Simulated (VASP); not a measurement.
# Si8O15 (a cell with a defect) in VASP: single point with PBE+D3(BJ)

Aim: the single point of Si8O15 (a cell with a defect) with PBE+D3(BJ).

Everything below comes from runs of VASP 6.6.1. Logs are shortened: lines on timing, memory, paths and dates and some standing lists are left out, and cuts for length are marked.

## 1. The cell of the first run

The cell holds a defect, 23 atoms: a = 6.758 Å, b = 6.082 Å, c = 6.500 Å, α = 64.87°, β = 54.57°, γ = 60.56°.

## 2. Single point, PBE+D3(BJ)

File INCAR:

```
SYSTEM = Si8O15
  PREC = Accurate
  ENCUT = 520
  EDIFF = 1E-6
  ISMEAR = 0
  SIGMA = 0.02
  LREAL = Auto
  LASPH = .TRUE.
  NELM = 100
  ALGO = Normal
  ISIF = 2
  LWAVE = .FALSE.
  LCHARG = .TRUE.
  GGA = PE
  IVDW = 12
  LELF = .TRUE.
  LVHAR = .TRUE.
  NBANDS = 78
```

File KPOINTS:

```
Automatic mesh
0
G
  2 2 2
  0 0 0
```

File POSCAR:

```
Si8O15
1.0
    0.0000000000      5.0462000000      4.4946000000
    4.0970000000      0.0000000000      4.4946000000
    4.0970000000      5.0462000000      0.0000000000
Si O
8 15
Direct
    0.1976989438      0.0566676295      0.9600641255
    0.3006868116      0.4835858711      0.0149952858
    0.7832548980      0.9623553899      0.0563634287
    0.1998451160      0.0167795003      0.4840594063
    0.7172528154      0.5380224037      0.4427071545
    0.7964874542      0.9503222730      0.5461265920
    0.3028577625      0.4436573890      0.5389965041
    0.7041022432      0.5499897783      0.9529492014
    0.4080174705      0.5271077910      0.2093835442
    0.2657786120      0.1422056358      0.6274572883
    0.3745801296      0.7053847172      0.5157763763
    0.2503236481      0.2501242227      0.2495172223
    0.0925415485      0.9732349389      0.2896832940
    0.2347988898      0.3581199462      0.8715773934
    0.1259791665      0.7949802069      0.9832636300
    0.9017755866      0.0178888996      0.7117613322
    0.7754706963      0.6492224911      0.1098307186
    0.8679203220      0.2207894630      0.0179012863
    0.9657745916      0.6112004452      0.6451627474
    0.5988244519      0.4824279398      0.7872833123
    0.7251937211      0.8510188451      0.3892411012
    0.6326793661      0.2795275044      0.4811510409
    0.5348193033      0.8891067413      0.8539076595
```

Potentials or basis: VASP PAW PBE potentials, release 64 (Si, O).

On the command line:

```bash
cat potpaw_PBE.64/Si/POTCAR potpaw_PBE.64/O/POTCAR > POTCAR
mpirun -np 1 vasp_std > vasp.out
```

OUTCAR:

```text
SYSTEM = Si8O15
   PREC = Accurate
   ENCUT = 520
   EDIFF = 1E-6
   ISMEAR = 0
   LREAL = Auto
   LASPH = .TRUE.
   NELM = 100
   ISIF = 2
   GGA = PE
   IVDW = 12
 IVDW          = 12

 ion  position               nearest neighbor table
   1  0.198  0.057  0.960-  13 1.74  14 1.77  23 1.79  15 1.81  18 1.81  10 1.81   7 2.73   3 2.79
                             2 3.10
   2  0.301  0.484  0.015-  12 1.58  15 1.67  20 1.67  14 1.75   9 1.93   8 2.73   5 3.10   1 3.10

   3  0.783  0.962  0.056-  18 1.80  17 1.81  16 1.82  21 1.82  15 1.86   5 2.74   1 2.79   4 3.10
[... 11 lines left out ...]
   9  0.408  0.527  0.209-   8 1.74   7 1.74   2 1.93
  10  0.266  0.142  0.627-   4 1.75   7 1.77   1 1.81
  11  0.375  0.705  0.516-   4 1.67   7 1.81   5 1.86
  12  0.250  0.250  0.250-   4 1.58   2 1.58
  13  0.093  0.973  0.290-   6 1.74   1 1.74   4 1.93
  14  0.235  0.358  0.872-   2 1.75   1 1.77   7 1.81
  15  0.126  0.795  0.983-   2 1.67   1 1.81   3 1.86
  16  0.902  0.018  0.712-   4 1.67   3 1.82   6 1.84
  17  0.775  0.649  0.110-   8 1.74   3 1.81   5 1.82
  18  0.868  0.221  0.018-   8 1.75   3 1.80   1 1.81
  19  0.966  0.611  0.645-   8 1.78   7 1.79   6 1.84
  20  0.599  0.482  0.787-   2 1.67   5 1.82   8 1.84
  21  0.725  0.851  0.389-   6 1.74   5 1.81   3 1.82
  22  0.633  0.280  0.481-   6 1.75   5 1.80   7 1.81
  23  0.535  0.889  0.854-   6 1.78   1 1.79   8 1.84

  LATTYP: Found a face centered orthorhombic cell.
 ALAT       =     8.1940000000
 B/A-ratio  =     1.0970466195
 C/A-ratio  =     1.2316817183

  Lattice vectors:

 A1 = (   0.0000000000,   5.0462000000,  -4.4946000000)
 A2 = (   4.0970000000,   5.0462000000,   0.0000000000)
 A3 = (   4.0970000000,   0.0000000000,  -4.4946000000)

Analysis of symmetry for initial positions (statically):
=====================================================================
 Subroutine PRICEL returns:
 Original cell was already a primitive cell.

 Routine SETGRP: Setting up the symmetry group for a
 face centered orthorhombic supercell.

 Subroutine GETGRP returns: Found  1 space group operations
 (whereof  1 operations were pure point group operations)
 out of a pool of  8 trial point group operations.

The static configuration has the point symmetry C_1 .

Analysis of symmetry for dynamics (positions and initial velocities):
=====================================================================
 Subroutine PRICEL returns:
[... 137 lines left out ...]
   NSW    =      0    number of steps for IOM
   IBRION =     -1    ionic relax: 0-MD 1-quasi-New 2-CG
   NFREE  =      0    steps in history (QN), initial steepest desc. (CG)
   ISIF   =      2    stress and relaxation
   ISYM   =      2    0-nonsym 1-usesym 2-fastsym
   POTIM  = 0.5000    time-step for ionic-motion
   TEBEG  =    0.0;   TEEND  =   0.0 temperature during run
   PSTRESS=    0.0 pullay stress
   NELECT =     122.0000    total number of electrons
   NUPDOWN=      -1.0000    fix difference up-down
   EMIN   =  10.00;   EMAX   =-10.00  energy-range for DOS
   EFERMI =   0.00;   METHOD = LEGACY
   ISMEAR =     0;   SIGMA  =   0.02  broadening in eV -4-tet -1-fermi 0-gaus
   EFERMI_NEDOS =   21; number of points for ismear=-14 and -15
   IALGO  =     38    algorithm
   IMIX   =      4    mixing-type and parameters
     AMIX     =   0.40;   BMIX     =  1.00
     AMIX_MAG =   1.60;   BMIX_MAG =  1.00
  volume/ion in A,a.u.               =       8.08        54.53
  Fermi-wavevector in a.u.,A,eV,Ry     =   1.422801  2.688705 27.543142  2.024364
  Thomas-Fermi vector in A             =   2.543467
   LORBIT       =      0    0 simple, 1 ext, 2 COOP (PROOUT), +10 PAW based schemes
   GGA     = PE    functional components
   LHFCALC =     F    Hartree Fock is set to
   AEXX    =    0.0000 exact exchange contribution
   IVDW    =    12    specifies the selected vdW correction
   LEPSILON=     F    determine dielectric tensor
   LRPA    =     F    only Hartree local field effects (RPA)
 non-spin polarized calculation
 Gauss-broadening in eV      SIGMA  =   0.02
  energy-cutoff  :      520.00
  volume of cell :      185.85
 maximum number of plane-waves:      5022
   NGX = 25   NGY = 23   NGZ = 25

 number of electron     121.9999992 magnetization

 Free energy of the ion-electron system (eV)
  ---------------------------------------------------
  ext. energy  EPLUGINS =         0.00000000
  ---------------------------------------------------
  free energy    TOTEN  =      -168.54622531 eV

  energy without entropy =     -168.54578008  energy(sigma->0) =     -168.54600270

 E-fermi :  11.2568     XC(G=0): -12.1207

 val. band max:       11.2296163707   @ k =   0.0000   0.5000   0.5000
 cond. band min:      11.2839667230   @ k =   0.5000   0.0000   0.0000
 fundamental gap:      0.0543503524
 Fermi energy:        11.2567915469

 k-point     1 :       0.0000    0.0000    0.0000
  band No.  band energies     occupation
      1     -14.4509      2.00000
      2     -12.2703      2.00000
      3     -12.2513      2.00000
      4     -12.1670      2.00000
      5     -11.9209      2.00000
      6     -11.8259      2.00000
[... 597 lines left out ...]
     72      17.6885      0.00000
     73      17.8166      0.00000
 [bands above 73 left out]

------------------------ aborting loop because EDIFF is reached ----------------------------------------

 Edisp (eV)   -5.49008

 E8    (eV) :    -1.9014

  FORCE on cell =-STRESS in cart. coord.  units (eV):
  Direction    XX          YY          ZZ          XY          YZ          ZX
  --------------------------------------------------------------------------------------
  -------------------------------------------------------------------------------------
  Total       9.84948    13.06422    18.31153     0.52867    -2.22687    -1.76377
  in kB      84.91261   112.62705   157.86420     4.55766   -19.19787   -15.20549
  external pressure =      118.47 kB  Pullay stress =        0.00 kB

 VOLUME and BASIS-vectors are now :
 -----------------------------------------------------------------------------
  energy-cutoff  :      520.00
  volume of cell :      185.85
      direct lattice vectors                 reciprocal lattice vectors
     0.000000000  5.046200000  4.494600000    -0.122040517  0.099084460  0.111244605
     4.097000000  0.000000000  4.494600000     0.122040517 -0.099084460  0.111244605
     4.097000000  5.046200000  0.000000000     0.122040517  0.099084460 -0.111244605

 POSITION                                       TOTAL-FORCE (eV/Angst)
 -----------------------------------------------------------------------------------
      4.16555      5.84230      1.14328        -0.005176      0.023776     -0.015902
      2.04269      1.59299      3.52499         0.006581     -0.019002     -0.044836
      4.17369      4.23688      7.84582         0.000191     -0.032530      0.002211
      2.05194      3.45112      0.97364        -0.009481      0.025952      0.040449
      4.01805      5.85339      5.64196        -0.001790      0.034745     -0.002315
      6.13095      6.77510      7.85121         0.018311     -0.009593      0.010429
[... 15 lines left out ...]
      3.11650      5.62061      4.10001         0.000340     -0.000605     -0.006070
      7.14113      7.00779      6.39998         0.009550     -0.000358     -0.008304
 -----------------------------------------------------------------------------------
    total drift:                                0.003767      0.003389     -0.005503

  FREE ENERGIE OF THE ION-ELECTRON SYSTEM (eV)
  ---------------------------------------------------
  free  energy   TOTEN  =      -174.0363085115 eV

  energy  without entropy=     -174.0358632762  energy(sigma->0) =     -174.03608589
```

stdout:

```text
POSCAR found type information on POSCAR SiO
 POSCAR found :  2 types and      23 ions
 scaLAPACK will be used
 LDA part: xc-table for (Slater+PW92), standard interpolation
 POSCAR, INCAR and KPOINTS ok, starting setup
 FFT: planning ... GRIDC
 FFT: planning ... GRID_SOFT
 FFT: planning ... GRID
 WAVECAR not read
 entering main loop
```

It took 7.2 min on 1 thread of Intel Xeon Platinum 8259CL at 2.50GHz (Skylake/Cascade Lake), shared host; peak memory 0.35 GiB.

Results:

```yaml
Free_energy: -174.0363 eV
Pressure: 11.8 GPa
Largest_force: 0.049 eV/Å
Band_gap_on_the_k_mesh: 0.05 eV
Dispersion_energy_per_atom: -0.239 eV
```

Forces on the atoms (eV/Å):
```
Si  -0.005  0.024 -0.016
Si   0.007 -0.019 -0.045
Si   0.000 -0.033  0.002
Si  -0.009  0.026  0.040
Si  -0.002  0.035 -0.002
Si   0.018 -0.010  0.010
Si   0.004 -0.021  0.018
Si  -0.018  0.008 -0.010
O   -0.002 -0.012 -0.016
O   -0.009 -0.010 -0.019
O   -0.012  0.007 -0.009
O   -0.001 -0.006  0.010
O   -0.001  0.013  0.015
O    0.009  0.013  0.020
O    0.009 -0.004  0.008
O    0.003 -0.008 -0.018
O   -0.009 -0.009 -0.003
O    0.003 -0.002  0.006
O   -0.009 -0.001  0.008
O    0.001  0.005  0.012
O    0.012  0.005  0.002
O    0.000 -0.001 -0.006
O    0.010  0.000 -0.008
```

Caveat: the k points lie up to 0.61 Å⁻¹ apart.
